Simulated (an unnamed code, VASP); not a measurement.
**Zr4Ag in VASP and in the unnamed code**

INCAR

```
SYSTEM = Zr4Ag
PREC = Accurate
ENCUT = 600
EDIFF = 1E-6
ISMEAR = 0
SIGMA = 0.2
LREAL = .False.
LASPH = .True.
NELM = 100
ALGO = Normal
ISIF = 3
LWAVE = .False.
LCHARG = .False.
GGA = PE
IBRION = 2
NSW = 36
EDIFFG = -0.08
```

KPOINTS

```
Automatic mesh
0
Gamma
  4 4 4
  0 0 0
```

POSCAR

```
Zr4Ag
1.0
    0.0000000000      3.5648404100      3.5648404100
    3.5648404100      0.0000000000      3.5648404100
    3.5648404100      3.5648404100      0.0000000000
Zr Ag
4 1
Direct
    0.1458072700      0.1458072700      0.1458072700
    0.1458072700      0.1458072700      0.5625781900
    0.1458072700      0.5625781900      0.1458072700
    0.5625781900      0.1458072700      0.1458072700
    0.7500000000      0.7500000000      0.7500000000
```

Input for the unnamed code:

```yaml
crystal:
  lattice:
    - [0.0, 3.56484041, 3.56484041]
    - [3.56484041, 0.0, 3.56484041]
    - [3.56484041, 3.56484041, 0.0]
  atoms:
    - { symbol: Zr, position: [0.14580727, 0.14580727, 0.14580727] }
    - { symbol: Zr, position: [0.14580727, 0.14580727, 0.56257819] }
    - { symbol: Zr, position: [0.14580727, 0.56257819, 0.14580727] }
    - { symbol: Zr, position: [0.56257819, 0.14580727, 0.14580727] }
    - { symbol: Ag, position: [0.75, 0.75, 0.75] }
basis:
  ecutwfc: 420
kpoints:
  mp_grid: { grid: [4, 4, 4] }
hamiltonian:
  xc: pbe
scf:
  occupations: { method: gaussian, width: 0.2 }
  lower_state_search: "off"
output:
  forces: true
  stress: true
  eigenvalues: true
relax:
  adjacent_minimum: "off"
  f_tol: 0.08
  max_steps: 16
  cell: { stress_tol: 0.8 }
```

Alike in both runs: task relaxation of cell and atoms; functional PBE; k mesh 4 × 4 × 4; occupations gaussian, width 0.2 eV; no spin polarisation.

|  | VASP | unnamed code |
| --- | --- | --- |
| version | VASP 6.6.1 | unnamed code |
| potentials or method | VASP PAW PBE potentials, release 64 (Zr_sv, Ag), cutoff 600 eV | scalar-relativistic, plane waves, PAW |
| valence electrons in the cell | 59 | 67 |

```csv
,VASP,unnamed code,unnamed code less VASP
"gap on the k mesh at the Fermi level, each at its own relaxed structure (eV)",none,none,-
relaxed volume (Å³/atom),27.00,26.68,-0.321
relaxed cell length with the largest relative difference (Å),5.758,5.735,-0.0229
```

A gap of «none» marks a metal or a gap that the smearing closes. VASP's potentials hold 59 valence electrons a cell and the unnamed code's 67, so a difference there can come from the potentials and not from the codes.

The k mesh is coarse, so the values compare programs but aren't converged. Noted on VASP's run: the volume moved by over 15 %.

Time and hardware:

- unnamed code: 13 s of wall time on 1 thread of an Intel Xeon 6975P-C (Granite Rapids), started by `dft run input.yaml --threads 1 --pin off --max-ram 2560MiB --backend cpu --events-out ev --progress --plain --runs-dir out`.

Each run was timed once on a shared host, so it is rough. The unnamed code's time covers its whole relaxation, of 7 steps. The unnamed code was a development build. These times show the scale of the cost.
